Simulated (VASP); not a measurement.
Runs of VASP 6.6.1 on CaO. The structure is that of space group Pm-3m (No. 221), or close to it. The cells are those of the table. 

| level | cell | k mesh | smearing | grid for exact exchange (PRECFOCK) | share of exact exchange | screening parameter | gap on the mesh (eV) | pressure (GPa) |
| --- | --- | --- | --- | --- | --- | --- | --- | --- |
| r2SCAN | a = 2.903 Å, angles 90.0, 90.0, 89.1°, 2 atoms | 8 × 8 × 8 | gaussian 0.01 eV | - | - | - | 3.28 | 1.1 |
| HSE06 | a = 2.914 Å, 2 atoms | 6 × 6 × 6 | gaussian 0.01 eV | Normal | 0.25 | 0.2079 1/Å | 4.47 | 0.0 |
| r2SCAN | a = 2.914 Å, 2 atoms | 8 × 8 × 8 | gaussian 0.01 eV | - | - | - | 3.28 | -0.2 |
| PBE | a = 2.795, b = 2.795, c = 2.901 Å, 2 atoms | 8 × 8 × 8 | fermi-dirac 0.02 eV | - | - | - | (c) | 15.6 |
| r2SCAN | a = 2.795, b = 2.795, c = 2.901 Å, 2 atoms | 8 × 8 × 8 | gaussian 0.01 eV | - | - | - | (a) | (b) |

Alike in all rows: task single point; potentials or basis VASP PAW PBE potentials, release 64 (Ca_sv, O); no spin polarisation; cutoff (eV) 520.

Problem. Fill in the values left out.

Solution. (a) 3.11; (b) 12.4; (c) 2.58.

Caveats: the structure was generated, so it needn't be the stable form of CaO; the PAW data sets were made with another functional, which shifts forces and pressure a little (at least some runs); the stress differs along the axes, from 5 to 21 GPa (at least some runs); the stress differs along the axes, from 1 to 18 GPa (at least some runs).

A k mesh can miss the band edges.

Wall-clock times with 2 atoms in the input: PBE single point, 14 s; r2SCAN single point (3 runs), 22 to 70 s each; HSE06 single point, 18 min. They ran on one MPI rank of Intel Xeon Platinum 8488C (Sapphire Rapids). Launch command: `mpirun -np 1 vasp_std > vasp.out`. The times give a sense of scale, and aren't a controlled comparison. The hosts were shared with other jobs, which can slow a run.
